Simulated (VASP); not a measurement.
A run of VASP 6.6.1:

INCAR

```
SYSTEM = Na2ICl
PREC = Accurate ; ENCUT = 520
EDIFF = 1E-6 ; ISMEAR = 1
SIGMA = 0.1 ; LREAL = .FALSE.
LASPH = .TRUE. ; NELM = 100
ALGO = Normal ; ISIF = 2
LWAVE = .FALSE. ; LCHARG = .FALSE.
GGA = PE ; NBANDS = 38
```

The input KPOINTS:

```
regular mesh
0
G
  3 4 3
  0 0 0
```

File POSCAR:

```
Na2ICl
1.0
    7.2241800000      0.0000000000      0.0000000000
    0.0000000000      4.4303370000      0.0000000000
    0.0000400000      0.0000000000      7.4696030000
Na I Cl
4 2 2
Direct
    0.5330200000      0.0000000000      0.7436300000
    0.9982400000      0.5000000000      0.7563400000
    0.5330200000      0.0000000000      0.2563800000
    0.9982400000      0.5000000000      0.2436600000
    0.1738600000      0.0000000000      0.5000000000
    0.3570000000      0.5000000000      0.0000000000
    0.6809100000      0.5000000000      0.5000000000
    0.8507200000      0.0000000000      0.0000000000
```

Potentials or basis: VASP PAW PBE potentials, release 64 (Na_pv, I, Cl).

Launch:

```console
$ cat potpaw_PBE.64/Na_pv/POTCAR potpaw_PBE.64/I/POTCAR potpaw_PBE.64/Cl/POTCAR > POTCAR
$ mpirun -np 1 vasp_std > vasp.out
```

Hardware: 1 thread of Intel(R) Xeon(R) Platinum 8488C (Sapphire Rapids) (shared host).

Q: Estimate the wall time of this run.

A: Wall time 2.4 min on 1 thread of Intel(R) Xeon(R) Platinum 8488C (Sapphire Rapids), on a shared host, peak memory 0.38 GiB. Counts: scf iterations 15, k points 15.
